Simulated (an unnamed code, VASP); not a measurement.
## One calculation of TiMnF3, two programs

```xyz
5
Lattice="3.7218 0.0000 0.0000 0.0000 3.7218 0.0000 0.0000 0.0000 3.7218" Properties=species:S:1:pos:R:3 pbc="T T T"
Ti    1.8609    1.8609    1.8609
Mn    0.0000    0.0000    0.0000
F     1.8609    1.8609    0.0000
F     0.0000    1.8609    1.8609
F     1.8609    0.0000    1.8609
```

Alike in both runs: task relaxation of cell and atoms; functional r2SCAN; k mesh 5 × 5 × 5; collinear spin.

```csv
,VASP,unnamed code
version,VASP 6.6.1,unnamed code
potentials or method,"VASP PAW PBE potentials, release 64 (Ti_sv, Mn_pv, F)",PAW plane waves
plane-wave cutoff (eV),600,500
occupations,"fermi-dirac, width 0.1 eV",fermi-dirac
valence electrons in the cell,46,48
```

```tsv
	VASP	unnamed code	unnamed code less VASP
gap on the k mesh at the Fermi level, each at its own relaxed structure (eV)	none	none	-
net moment per atom (μB)	0.80	0.80	0.000
size of the moment on the site where the two differ most (μB)	1.47	1.19	-0.279
relaxed volume (Å³/atom)	14.31	14.31	+0.005
relaxed length of the cell vector where the two differ most in proportion (Å)	4.151	4.152	+0.0005
```

VASP's potentials were made for PBE, not for r2SCAN. Site moments also hang on the region over which each program counts them. A gap of «none» marks a metal or a gap that the smearing closes. VASP's potentials hold 46 valence electrons a cell and the unnamed code's 48, so a difference there can come from the potentials and not from the codes.

Noted on VASP's run: the volume moved by over 15 %.

Time and hardware:

- unnamed code: 50 s of wall time on 1 thread of an Intel Xeon 6975P-C (Granite Rapids), started by `dft run input.yaml --threads 1 --pin off --max-ram 2560MiB --backend cpu --events-out ev --progress --plain --runs-dir out`.

Each run was timed once on a shared host, so it is rough. The unnamed code's time covers its whole relaxation, of 9 steps. The unnamed code was a development build. These times show the scale of the cost.
